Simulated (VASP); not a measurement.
# Te2W in VASP: single point with PBEsol+D4

Aim: the single point of Te2W with PBEsol+D4.

Everything below comes from runs of VASP 6.6.1. Logs are shortened: lines on timing, memory, paths and dates and some standing lists are left out, and cuts for length are marked.

**1. The cell of the first run**

The cell holds a slab with vacuum, 3 atoms: a = 3.496 Å, b = 3.496 Å, c = 23.240 Å, α = 90.00°, β = 90.00°, γ = 120.00°.

**2. Single point, PBEsol+D4**

Input file INCAR:

```
  ALGO = Normal
  DIPOL = 0.5 0.5 0.406
  EDIFF = 1E-6
  ENCUT = 400
  GGA = PS
  GGA_COMPAT = False
  IDIPOL = 3
  ISIF = 2
  ISMEAR = 0
  IVDW = 13
  LASPH = True
  LCHARG = False
  LDIPOL = True
  LREAL = False
  LWAVE = False
  NBANDS = 20
  NELM = 120
  NELMDL = -8
  PREC = Accurate
  SIGMA = 0.04
```

Input file KPOINTS:

```
k-points
0
Gamma
  12 12 1
```

Input file POSCAR:

```
Te2W
1.0
    3.4956906499      0.0000000000      0.0000000000
   -1.7478453250      3.0273569066      0.0000000000
    0.0000000000      0.0000000000     23.2400000000
Te W
2 1
Direct
    0.6666666667      0.3333333333      0.3282002851
    0.6666666667      0.3333333333      0.4837613980
    0.3333333333      0.6666666667      0.4058462433
```

Potentials or basis: VASP PAW PBE potentials, release 64 (Te, W_sv).

On the command line:

```console
> cat potpaw_PBE.64/Te/POTCAR potpaw_PBE.64/W_sv/POTCAR > POTCAR
> mpirun -np 1 vasp_std > vasp.out
```

OUTCAR:

```text
EDIFF = 1E-6
   ENCUT = 400
   GGA = PS
   ISIF = 2
   ISMEAR = 0
   IVDW = 13
   LASPH = True
   LREAL = False
   NELM = 120
   NELMDL = -8
   PREC = Accurate

 ion  position               nearest neighbor table
   1  0.667  0.333  0.328-   3 2.71   3 2.71   3 2.71   2 3.62
   2  0.667  0.333  0.484-   3 2.71   3 2.71   3 2.71   1 3.62
   3  0.333  0.667  0.406-   1 2.71   1 2.71   1 2.71   2 2.71   2 2.71   2 2.71

  LATTYP: Found a hexagonal cell.
 ALAT       =     3.4956906499
 C/A-ratio  =     6.6481855311

  Lattice vectors:

 A1 = (   3.4956906499,   0.0000000000,   0.0000000000)
 A2 = (  -1.7478453250,   3.0273569066,   0.0000000000)
 A3 = (   0.0000000000,   0.0000000000,  23.2400000000)

Analysis of symmetry for initial positions (statically):
=====================================================================
 Subroutine PRICEL returns:
 Original cell was already a primitive cell.

 Routine SETGRP: Setting up the symmetry group for a
 hexagonal supercell.

 Subroutine GETGRP returns: Found  6 space group operations
 (whereof  6 operations were pure point group operations)
 out of a pool of 24 trial point group operations.

The static configuration has the point symmetry C_3v.

Analysis of symmetry for dynamics (positions and initial velocities):
=====================================================================
 Subroutine PRICEL returns:
 Original cell was already a primitive cell.

 Routine SETGRP: Setting up the symmetry group for a
 hexagonal supercell.

 Subroutine GETGRP returns: Found  6 space group operations
 (whereof  6 operations were pure point group operations)
 out of a pool of 24 trial point group operations.

The dynamic configuration has the point symmetry C_3v.

 Subroutine INISYM returns: Found  6 space group operations
 (whereof  6 operations are pure point group operations),
 and found     1 'primitive' translations

----------------------------------------------------------------------------------------

                                     Primitive cell

  volume of cell :     245.9420

  direct lattice vectors                    reciprocal lattice vectors
     3.495690650  0.000000000  0.000000000     0.286066503  0.165160573  0.000000000
    -1.747845325  3.027356907  0.000000000     0.000000000  0.330321145  0.000000000
     0.000000000  0.000000000 23.240000000     0.000000000  0.000000000  0.043029260

  length of vectors
     3.495690650  3.495690650 23.240000000     0.330321145  0.330321145  0.043029260

  position of ions in fractional coordinates (direct lattice)
     0.666666667  0.333333333  0.328200285
     0.666666667  0.333333333  0.483761398
     0.333333333  0.666666667  0.405846243

  ion indices of the primitive-cell ions
   primitive index   ion index
                 1           1
                 2           2
                 3           3

----------------------------------------------------------------------------------------

 KPOINTS: k-points

Automatic generation of k-mesh.
 Grid dimensions read from file:
 generate k-points for:   12   12    1

 Generating k-lattice:

  Cartesian coordinates                     Fractional coordinates (reciprocal lattice)
     0.023838875  0.013763381  0.000000000     0.083333333  0.000000000  0.000000000
     0.000000000  0.027526762  0.000000000     0.000000000  0.083333333  0.000000000
     0.000000000  0.000000000  0.043029260     0.000000000  0.000000000  1.000000000

  Length of vectors
     0.027526762  0.027526762  0.043029260

  Shift w.r.t. Gamma in fractional coordinates (k-lattice)
     0.000000000  0.000000000  0.000000000

 Subroutine IBZKPT returns following result:
 ===========================================

 Found     19 irreducible k-points:

 Following reciprocal coordinates:
            Coordinates               Weight
  0.000000  0.000000  0.000000      1.000000
  0.083333 -0.000000  0.000000      6.000000
  0.166667 -0.000000  0.000000      6.000000
  0.250000 -0.000000  0.000000      6.000000
  0.333333 -0.000000  0.000000      6.000000
  0.416667  0.000000  0.000000      6.000000
[... 11 lines left out ...]
  0.333333  0.250000  0.000000     12.000000
  0.333333  0.333333  0.000000      2.000000
   k-points           NKPTS =     19   k-points in BZ     NKDIM =     19   number of bands    NBANDS=     20
   number of dos      NEDOS =    301   number of ions     NIONS =      3
   total plane-waves  NPLWV =  92160
   dimension x,y,z NGX =    24 NGY =   24 NGZ =  160
   dimension x,y,z NGXF=    48 NGYF=   48 NGZF=  320
   ions per type =               2   1
   NGX,Y,Z   is equivalent  to a cutoff of  11.41, 11.41, 11.45 a.u.
   NGXF,Y,Z  is equivalent  to a cutoff of  22.83, 22.83, 22.89 a.u.
 SYSTEM =  unknown system
   PREC   = accura    normal or accurate (medium, high low for compatibility)
   ISTART =      0    job   : 0-new  1-cont  2-samecut
   ICHARG =      2    charge: 1-file 2-atom 10-const
   ISPIN  =      1    spin polarized calculation?
   LNONCOLLINEAR =      F non collinear calculations
   LSORBIT =      F    spin-orbit coupling
   LASPH  =      T    aspherical Exc in radial PAW
   ENCUT  =  400.0 eV  29.40 Ry    5.42 a.u.   5.70  5.70 37.90*2*pi/ulx,y,z
   NELM   =    120;   NELMIN=  2; NELMDL= -8     # of ELM steps
   EDIFF  = 0.1E-05   stopping-criterion for ELM
   LREAL  =      F    real-space projection
   EDIFFG = 0.1E-04   stopping-criterion for IOM
   NSW    =      0    number of steps for IOM
   IBRION =     -1    ionic relax: 0-MD 1-quasi-New 2-CG
   NFREE  =      0    steps in history (QN), initial steepest desc. (CG)
   ISIF   =      2    stress and relaxation
   ISYM   =      2    0-nonsym 1-usesym 2-fastsym
   POTIM  = 0.5000    time-step for ionic-motion
   TEBEG  =    0.0;   TEEND  =   0.0 temperature during run
   PSTRESS=    0.0 pullay stress
   NELECT =      26.0000    total number of electrons
   NUPDOWN=      -1.0000    fix difference up-down
   EMIN   =  10.00;   EMAX   =-10.00  energy-range for DOS
   EFERMI =   0.00;   METHOD = LEGACY
   ISMEAR =     0;   SIGMA  =   0.04  broadening in eV -4-tet -1-fermi 0-gaus
   EFERMI_NEDOS =   21; number of points for ismear=-14 and -15
   IALGO  =     38    algorithm
   IMIX   =      4    mixing-type and parameters
     AMIX     =   0.40;   BMIX     =  1.00
     AMIX_MAG =   1.60;   BMIX_MAG =  1.00
  volume/ion in A,a.u.               =      81.98       553.23
  Fermi-wavevector in a.u.,A,eV,Ry     =   0.774084  1.462808  8.152703  0.599207
  Thomas-Fermi vector in A             =   1.876066
   LORBIT       =      0    0 simple, 1 ext, 2 COOP (PROOUT), +10 PAW based schemes
   GGA     = PS    functional components
   LHFCALC =     F    Hartree Fock is set to
   AEXX    =    0.0000 exact exchange contribution
   IVDW    =    13    specifies the selected vdW correction
   LEPSILON=     F    determine dielectric tensor
   LRPA    =     F    only Hartree local field effects (RPA)
 non-spin polarized calculation
 Gauss-broadening in eV      SIGMA  =   0.04
  energy-cutoff  :      400.00
  volume of cell :      245.94
 maximum number of plane-waves:      4488
 NGX is ok and might be reduce to    24
   NGX = 11   NGY = 11   NGZ = 75

 dipolmoment           0.000000      0.000000      0.000013 electrons x Angstroem

 number of electron      25.9999998 magnetization

 dipolmoment           0.000000      0.000000     -0.000464 electrons x Angstroem

 Free energy of the ion-electron system (eV)
  ---------------------------------------------------
  ext. energy  EPLUGINS =         0.00000000
  ---------------------------------------------------
  free energy    TOTEN  =       -21.03567263 eV

  energy without entropy =      -21.03567263  energy(sigma->0) =      -21.03567263

 E-fermi :  -0.6804     XC(G=0):  -3.6937

 val. band max:       -0.9403517544   @ k =   0.3333   0.3333   0.0000
 cond. band min:       0.2528208736   @ k =   0.3333   0.3333   0.0000
 fundamental gap:      1.1931726281
 Fermi energy:        -0.6804243532

 k-point     1 :       0.0000    0.0000    0.0000
  band No.  band energies     occupation
      1     -74.7642      2.00000
      2     -39.0099      2.00000
      3     -38.9326      2.00000
      4     -38.9326      2.00000
      5     -14.1742      2.00000
      6     -12.9549      2.00000
[... 12 lines left out ...]
     19       3.4777      0.00000
     20       3.9846      0.00000

 k-point     2 :       0.0833   -0.0000    0.0000
  band No.  band energies     occupation
      1     -74.7640      2.00000
      2     -39.0083      2.00000
      3     -38.9407      2.00000
      4     -38.9345      2.00000
      5     -14.0670      2.00000
      6     -12.8853      2.00000
[... 12 lines left out ...]
     19       3.6007      0.00000
     20       4.1352      0.00000

 k-point     3 :       0.1667   -0.0000    0.0000
  band No.  band energies     occupation
      1     -74.7632      2.00000
      2     -39.0038      2.00000
      3     -38.9627      2.00000
      4     -38.9398      2.00000
      5     -13.7549      2.00000
      6     -12.6833      2.00000
[... 12 lines left out ...]
     19       3.9528      0.00000
     20       4.4689      0.00000

 k-point     4 :       0.2500   -0.0000    0.0000
  band No.  band energies     occupation
      1     -74.7622      2.00000
      2     -38.9976      2.00000
      3     -38.9926      2.00000
      4     -38.9469      2.00000
      5     -13.2690      2.00000
      6     -12.3721      2.00000
[... 314 lines left out ...]
 k-point    18 :       0.3333    0.2500    0.0000
  band No.  band energies     occupation
      1     -74.7597      2.00000
      2     -39.0316      2.00000
      3     -38.9952      2.00000
      4     -38.9829      2.00000
      5     -11.6282      2.00000
      6     -11.3654      2.00000
[... 12 lines left out ...]
     19       4.7424      0.00000
     20       6.0972      0.00000

 k-point    19 :       0.3333    0.3333    0.0000
  band No.  band energies     occupation
      1     -74.7596      2.00000
      2     -39.0227      2.00000
      3     -39.0090      2.00000
      4     -38.9821      2.00000
      5     -11.5084      2.00000
      6     -11.2911      2.00000
[... 12 lines left out ...]
     19       4.1102      0.00000
     20       6.1796      0.00000

------------------------ aborting loop because EDIFF is reached ----------------------------------------

 vacuum level on the upper side and lower side of the slab       (xc-potential included)        -0.009        -0.001

  DFT-D4 for vdW energy calculation

  Edisp (eV):   -0.68411

  FORCE on cell =-STRESS in cart. coord.  units (eV):
  Direction    XX          YY          ZZ          XY          YZ          ZX
  --------------------------------------------------------------------------------------
  -------------------------------------------------------------------------------------
  Total      -0.59711    -0.59711     0.07250     0.00000     0.00000     0.00000
  in kB      -3.88983    -3.88983     0.47227     0.00000     0.00000     0.00000
  external pressure =       -2.44 kB  Pullay stress =        0.00 kB

 VOLUME and BASIS-vectors are now :
 -----------------------------------------------------------------------------
  energy-cutoff  :      400.00
  volume of cell :      245.94
      direct lattice vectors                 reciprocal lattice vectors
     3.495690650  0.000000000  0.000000000     0.286066503  0.165160573  0.000000000
    -1.747845325  3.027356907  0.000000000     0.000000000  0.330321145  0.000000000
     0.000000000  0.000000000 23.240000000     0.000000000  0.000000000  0.043029260

 POSITION                                       TOTAL-FORCE (eV/Angst)
 -----------------------------------------------------------------------------------
      1.74785      1.00912      7.62737         0.000000      0.000000     -0.061637
      1.74785      1.00912     11.24261        -0.000000      0.000000     -0.014808
     -0.00000      2.01824      9.43187         0.000000     -0.000000      0.076444
 -----------------------------------------------------------------------------------
    total drift:                                0.000000     -0.000000      0.000014

  FREE ENERGIE OF THE ION-ELECTRON SYSTEM (eV)
  ---------------------------------------------------
  free  energy   TOTEN  =       -21.7197869465 eV

  energy  without entropy=      -21.7197869465  energy(sigma->0) =      -21.71978695

 vacuum level on the upper side and lower side of the slab         3.815         3.823
```

It took 73 s on 1 thread of Intel Xeon (Emerald Rapids), shared host; peak memory 0.3 GiB.

What came out:

- Free energy: -21.7198 eV
- Largest force: 0.076 eV/Å
- Band gap on the k mesh: 1.19 eV
- Dispersion energy per atom: -0.228 eV

Forces in eV/Å, atoms in the order of the input:
```
Te   0.000  0.000 -0.062
Te   0.000  0.000 -0.015
W    0.000  0.000  0.076
```

Levels at points of the mesh, in eV from the valence-band top:
| k point | band 10 | band 11 | band 12 | band 13 | band 14 | band 15 | band 16 | band 17 |
| --- | --- | --- | --- | --- | --- | --- | --- | --- |
| (0.00, 0.00, 0.00) | -1.81 | -0.85 | -0.85 | -0.61 | 3.28 | 3.28 | 3.58 | 3.58 |
| (0.50, 0.00, 0.00) | -2.47 | -1.85 | -1.02 | -0.41 | 1.88 | 2.16 | 2.99 | 3.51 |

Caveat: the PAW data sets were made with another functional, which shifts forces and pressure a little; spin-orbit coupling is left out, which moves the levels of the heavy elements.
